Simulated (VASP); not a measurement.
# TiO2 (I4_1/amd) in VASP: single point with PBEsol

Aim: the single point of TiO2 with PBEsol.

Program: VASP 6.6.1. These are calculated values, not measurements. Logs are shortened: lines on timing, memory, paths and dates and some standing lists are left out, and cuts for length are marked.

### 1 The cell of the first run

The structure is tetragonal, space group I4_1/amd (No. 141). Conventional cell: a = 3.784 Å, b = 3.784 Å, c = 9.515 Å, α = 90.00°, β = 90.00°, γ = 90.00°. Within 2.6 Å of Ti (site symmetry -4m2) lie 6 O at 1.93 to 1.98 Å. O (site symmetry 2mm) has 3 Ti at 1.93 to 1.98 Å and 2 O at 2.47 Å within 2.6 Å.

### 2 Single point, PBEsol

File INCAR:

```
SYSTEM = TiO2
ALGO = Normal
EDIFF = 1E-6
ENCUT = 600
GGA = PS
GGA_COMPAT = .False.
ISIF = 2
ISMEAR = 0
LASPH = .True.
LCHARG = .True.
LELF = .True.
LREAL = .False.
LVHAR = .True.
LWAVE = .False.
NBANDS = 33
NELM = 120
PREC = Accurate
SIGMA = 0.01
```

File KPOINTS:

```
k-points
0
Gamma
  6 6 6
  0 0 0
```

File POSCAR:

```
TiO2
1.0
    5.4582040000      0.0000000000      0.0000000000
    2.8345993185      4.6644439764      0.0000000000
   -4.1464013425     -2.3322218100      2.6758341207
Ti O
2 4
Direct
    0.0000000000      0.0000000000      0.0000000000
    0.7500000000      0.2500000000      0.5000000000
    0.2081000000      0.2081000000      0.0000000000
    0.9581000000      0.4581000000      0.5000000000
    0.5419000000      0.0419000000      0.5000000000
    0.7919000000      0.7919000000      0.0000000000
```

Potentials or basis: VASP PAW PBE potentials, release 64 (Ti_sv, O).

The run is started by

```console
> cat potpaw_PBE.64/Ti_sv/POTCAR potpaw_PBE.64/O/POTCAR > POTCAR
> mpirun -np 1 vasp_std > vasp.out
```

OUTCAR:

```text
SYSTEM = TiO2
   EDIFF = 1E-6
   ENCUT = 600
   GGA = PS
   ISIF = 2
   ISMEAR = 0
   LASPH = .True.
   LREAL = .False.
   NELM = 120
   PREC = Accurate

 ion  position               nearest neighbor table
   1  0.000  0.000  0.000-   5 1.93   4 1.93   5 1.93   4 1.93   3 1.98   6 1.98
   2  0.750  0.250  0.500-   3 1.93   6 1.93   3 1.93   6 1.93   4 1.98   5 1.98
   3  0.208  0.208  0.000-   2 1.93   2 1.93   1 1.98
   4  0.958  0.458  0.500-   1 1.93   1 1.93   2 1.98
   5  0.542  0.042  0.500-   1 1.93   1 1.93   2 1.98
   6  0.792  0.792  0.000-   2 1.93   2 1.93   1 1.98

  LATTYP: Found a body centered tetragonal cell.
 ALAT       =     3.7842004473
 C/A-ratio  =     2.5142961447

  Lattice vectors:

 A1 = (   5.4582040000,   0.0000000000,   0.0000000000)
 A2 = (   2.8345993185,   4.6644439764,   0.0000000000)
 A3 = (  -4.1464013425,  -2.3322218100,   2.6758341207)

Analysis of symmetry for initial positions (statically):
=====================================================================
 Subroutine PRICEL returns:
 Original cell was already a primitive cell.

 Routine SETGRP: Setting up the symmetry group for a
 body centered tetragonal supercell.

 Subroutine GETGRP returns: Found 16 space group operations
 (whereof  8 operations were pure point group operations)
 out of a pool of 16 trial point group operations.

The static configuration has the point symmetry D_2d.
 The point group associated with its full space group is D_4h.

Analysis of symmetry for dynamics (positions and initial velocities):
=====================================================================
 Subroutine PRICEL returns:
 Original cell was already a primitive cell.

 Routine SETGRP: Setting up the symmetry group for a
 body centered tetragonal supercell.

 Subroutine GETGRP returns: Found 16 space group operations
 (whereof  8 operations were pure point group operations)
 out of a pool of 16 trial point group operations.

The dynamic configuration has the point symmetry D_2d.
 The point group associated with its full space group is D_4h.

 Subroutine INISYM returns: Found 16 space group operations
 (whereof  8 operations are pure point group operations),
 and found     1 'primitive' translations

----------------------------------------------------------------------------------------

                                     Primitive cell

  volume of cell :      68.1254

  direct lattice vectors                    reciprocal lattice vectors
     5.458204000  0.000000000  0.000000000     0.183210448 -0.111337646  0.186857607
     2.834599319  4.664443976  0.000000000     0.000000000  0.214387825  0.186857607
    -4.146401342 -2.332221810  2.675834121     0.000000000  0.000000000  0.373715244

  length of vectors
     5.458204000  5.458204000  5.458204000     0.284390410  0.284390410  0.373715244

  position of ions in fractional coordinates (direct lattice)
     0.000000000  0.000000000  0.000000000
     0.750000000  0.250000000  0.500000000
     0.208100000  0.208100000  0.000000000
     0.958100000  0.458100000  0.500000000
     0.541900000  0.041900000  0.500000000
     0.791900000  0.791900000  0.000000000

  ion indices of the primitive-cell ions
   primitive index   ion index
                 1           1
                 2           2
                 3           3
                 4           4
                 5           5
                 6           6

----------------------------------------------------------------------------------------

 KPOINTS: k-points

Automatic generation of k-mesh.
 Grid dimensions read from file:
 generate k-points for:    6    6    6

 Generating k-lattice:

  Cartesian coordinates                     Fractional coordinates (reciprocal lattice)
     0.030535075 -0.018556274  0.031142935     0.166666667  0.000000000  0.000000000
     0.000000000  0.035731304  0.031142935     0.000000000  0.166666667  0.000000000
     0.000000000  0.000000000  0.062285874     0.000000000  0.000000000  0.166666667

  Length of vectors
     0.047398402  0.047398402  0.062285874

  Shift w.r.t. Gamma in fractional coordinates (k-lattice)
     0.000000000  0.000000000  0.000000000

 Subroutine IBZKPT returns following result:
 ===========================================

 Found     30 irreducible k-points:

 Following reciprocal coordinates:
            Coordinates               Weight
  0.000000  0.000000  0.000000      1.000000
  0.166667 -0.000000 -0.000000      8.000000
  0.333333 -0.000000 -0.000000      8.000000
  0.500000 -0.000000  0.000000      4.000000
  0.166667  0.166667  0.000000      8.000000
  0.333333  0.166667 -0.000000     16.000000
[... 16 lines left out ...]
 -0.333333 -0.333333  0.166667      8.000000
 -0.166667 -0.333333  0.166667      8.000000
 [... further k-points ...]
   k-points           NKPTS =     30   k-points in BZ     NKDIM =     30   number of bands    NBANDS=     33
   number of dos      NEDOS =    301   number of ions     NIONS =      6
   total plane-waves  NPLWV = 110592
   dimension x,y,z NGX =    48 NGY =   48 NGZ =   48
   dimension x,y,z NGXF=    96 NGYF=   96 NGZF=   96
   ions per type =               2   4
   NGX,Y,Z   is equivalent  to a cutoff of  14.62, 14.62, 14.62 a.u.
   NGXF,Y,Z  is equivalent  to a cutoff of  29.24, 29.24, 29.24 a.u.
 SYSTEM =  TiO2
   PREC   = accura    normal or accurate (medium, high low for compatibility)
   ISTART =      0    job   : 0-new  1-cont  2-samecut
   ICHARG =      2    charge: 1-file 2-atom 10-const
   ISPIN  =      1    spin polarized calculation?
   LNONCOLLINEAR =      F non collinear calculations
   LSORBIT =      F    spin-orbit coupling
   LASPH  =      T    aspherical Exc in radial PAW
   ENCUT  =  600.0 eV  44.10 Ry    6.64 a.u.  10.90 10.90 10.90*2*pi/ulx,y,z
   NELM   =    120;   NELMIN=  2; NELMDL= -5     # of ELM steps
   EDIFF  = 0.1E-05   stopping-criterion for ELM
   LREAL  =      F    real-space projection
   EDIFFG = 0.1E-04   stopping-criterion for IOM
   NSW    =      0    number of steps for IOM
   IBRION =     -1    ionic relax: 0-MD 1-quasi-New 2-CG
   NFREE  =      0    steps in history (QN), initial steepest desc. (CG)
   ISIF   =      2    stress and relaxation
   ISYM   =      2    0-nonsym 1-usesym 2-fastsym
   POTIM  = 0.5000    time-step for ionic-motion
   TEBEG  =    0.0;   TEEND  =   0.0 temperature during run
   PSTRESS=    0.0 pullay stress
   NELECT =      48.0000    total number of electrons
   NUPDOWN=      -1.0000    fix difference up-down
   EMIN   =  10.00;   EMAX   =-10.00  energy-range for DOS
   EFERMI =   0.00;   METHOD = LEGACY
   ISMEAR =     0;   SIGMA  =   0.01  broadening in eV -4-tet -1-fermi 0-gaus
   EFERMI_NEDOS =   21; number of points for ismear=-14 and -15
   IALGO  =     38    algorithm
   IMIX   =      4    mixing-type and parameters
     AMIX     =   0.40;   BMIX     =  1.00
     AMIX_MAG =   1.60;   BMIX_MAG =  1.00
  volume/ion in A,a.u.               =      11.35        76.62
  Fermi-wavevector in a.u.,A,eV,Ry     =   1.456752  2.752862 28.873284  2.122126
  Thomas-Fermi vector in A             =   2.573634
   LORBIT       =      0    0 simple, 1 ext, 2 COOP (PROOUT), +10 PAW based schemes
   GGA     = PS    functional components
   LHFCALC =     F    Hartree Fock is set to
   AEXX    =    0.0000 exact exchange contribution
   IVDW    =     0    specifies the selected vdW correction
   LEPSILON=     F    determine dielectric tensor
   LRPA    =     F    only Hartree local field effects (RPA)
 non-spin polarized calculation
 Gauss-broadening in eV      SIGMA  =   0.01
  energy-cutoff  :      600.00
  volume of cell :       68.13
 maximum number of plane-waves:      2299
 NGX is ok and might be reduce to    48

 number of electron      47.9999997 magnetization

 Free energy of the ion-electron system (eV)
  ---------------------------------------------------
  ext. energy  EPLUGINS =         0.00000000
  ---------------------------------------------------
  free energy    TOTEN  =       -56.22557325 eV

  energy without entropy =      -56.22557325  energy(sigma->0) =      -56.22557325

 E-fermi :   3.3337     XC(G=0): -11.0181

 val. band max:        3.2389438525   @ k =   0.5000   0.5000   0.0000
 cond. band min:       5.3359179892   @ k =   0.0000   0.0000   0.0000
 fundamental gap:      2.0969741367
 Fermi energy:         3.3336701606

 k-point     1 :       0.0000    0.0000    0.0000
  band No.  band energies     occupation
      1     -52.8532      2.00000
      2     -52.7905      2.00000
      3     -29.4414      2.00000
      4     -29.1942      2.00000
      5     -29.1942      2.00000
      6     -29.1201      2.00000
[... 25 lines left out ...]
     32       8.6235      0.00000
     33       8.6388      0.00000

 k-point     2 :       0.1667   -0.0000   -0.0000
  band No.  band energies     occupation
      1     -52.8495      2.00000
      2     -52.7930      2.00000
      3     -29.4339      2.00000
      4     -29.2285      2.00000
      5     -29.1967      2.00000
      6     -29.1336      2.00000
[... 25 lines left out ...]
     32       8.8968      0.00000
     33       9.2343      0.00000

 k-point     3 :       0.3333   -0.0000   -0.0000
  band No.  band energies     occupation
      1     -52.8408      2.00000
      2     -52.7994      2.00000
      3     -29.4192      2.00000
      4     -29.2942      2.00000
      5     -29.2011      2.00000
      6     -29.1529      2.00000
[... 25 lines left out ...]
     32       9.2634      0.00000
     33       9.7282      0.00000

 k-point     4 :       0.5000   -0.0000    0.0000
  band No.  band energies     occupation
      1     -52.8352      2.00000
      2     -52.8039      2.00000
      3     -29.4106      2.00000
      4     -29.3288      2.00000
      5     -29.2030      2.00000
      6     -29.1568      2.00000
[... 25 lines left out ...]
     32       9.3667      0.00000
     33       9.9025      0.00000

 k-point     5 :       0.1667    0.1667    0.0000
  band No.  band energies     occupation
      1     -52.8442      2.00000
      2     -52.7972      2.00000
      3     -29.4167      2.00000
      4     -29.2517      2.00000
      5     -29.2165      2.00000
      6     -29.1425      2.00000
[... 604 lines left out ...]
 k-point    22 :      -0.1667    0.5000    0.1667
  band No.  band energies     occupation
      1     -52.8337      2.00000
      2     -52.8066      2.00000
      3     -29.3844      2.00000
      4     -29.3045      2.00000
      5     -29.2072      2.00000
      6     -29.1548      2.00000
[... 25 lines left out ...]
     32       9.3149      0.00000
     33       9.5285      0.00000

 k-point    23 :      -0.3333   -0.3333    0.1667
  band No.  band energies     occupation
      1     -52.8343      2.00000
      2     -52.8072      2.00000
      3     -29.3609      2.00000
      4     -29.2717      2.00000
      5     -29.2220      2.00000
      6     -29.1524      2.00000
[... 25 lines left out ...]
     32       9.3108      0.00000
     33       9.7231      0.00000

 k-point    24 :      -0.1667   -0.3333    0.1667
  band No.  band energies     occupation
      1     -52.8420      2.00000
      2     -52.8006      2.00000
      3     -29.3882      2.00000
      4     -29.2434      2.00000
      5     -29.2067      2.00000
      6     -29.1265      2.00000
[... 25 lines left out ...]
     32       9.0249      0.00000
     33       9.1352      0.00000

 [... further k-points ...]

------------------------ aborting loop because EDIFF is reached ----------------------------------------

  FORCE on cell =-STRESS in cart. coord.  units (eV):
  Direction    XX          YY          ZZ          XY          YZ          ZX
  --------------------------------------------------------------------------------------
  -------------------------------------------------------------------------------------
  Total       -0.0471307     -0.2684932     -0.3709360      0.1821303     -0.0000000     -0.0000000
  in kB       -1.1084241     -6.3144421     -8.7236992      4.2833531     -0.0000006     -0.0000010
  external PRESSURE =      -5.3821885 kB  Pullay stress =       0.0000000 kB

 VOLUME and BASIS-vectors are now :
 -----------------------------------------------------------------------------
  energy-cutoff  :      600.00
  volume of cell :       68.13
      direct lattice vectors                 reciprocal lattice vectors
     5.458204000  0.000000000  0.000000000     0.183210448 -0.111337646  0.186857607
     2.834599319  4.664443976  0.000000000     0.000000000  0.214387825  0.186857607
    -4.146401342 -2.332221810  2.675834121     0.000000000  0.000000000  0.373715244

 POSITION                                       TOTAL-FORCE (eV/Angst)
 -----------------------------------------------------------------------------------
      0.00000      0.00000      0.00000        -0.000000     -0.000000      0.000000
      2.72910      0.00000      1.33792        -0.000000     -0.000000      0.000000
      1.72573      0.97067      0.00000         0.008651      0.004866     -0.000000
      4.45483      0.97067      1.33792         0.008651      0.004866     -0.000000
      1.00337     -0.97067      1.33792        -0.008651     -0.004866     -0.000000
      6.56707      3.69377      0.00000        -0.008651     -0.004866     -0.000000
 -----------------------------------------------------------------------------------
    total drift:                               -0.000000      0.000000      0.000000

  FREE ENERGIE OF THE ION-ELECTRON SYSTEM (eV)
  ---------------------------------------------------
  free  energy   TOTEN  =       -56.2255732466 eV

  energy  without entropy=      -56.2255732466  energy(sigma->0) =      -56.22557325
```

Wall time 6.6 min (1 thread of Intel Xeon 8259CL, shared host); peak memory 0.34 GiB.

What came out:

```
Free energy            : -56.2256 eV
Pressure               : -0.5 GPa
Largest force          : 0.010 eV/Å
Band gap on the k mesh : 2.10 eV (least direct gap 2.41 eV)
```

Forces on the atoms (eV/Å):
```
Ti   0.000  0.000  0.000
Ti   0.000  0.000  0.000
O    0.009  0.005  0.000
O    0.009  0.005  0.000
O   -0.009 -0.005  0.000
O   -0.009 -0.005  0.000
```

Stress tensor (GPa, compression positive):
```
-0.11  0.43  0.00
 0.43 -0.63  0.00
 0.00  0.00 -0.87
```

Caveat: the PAW data sets were made with another functional, which shifts forces and pressure a little. A k mesh can miss the band edges.
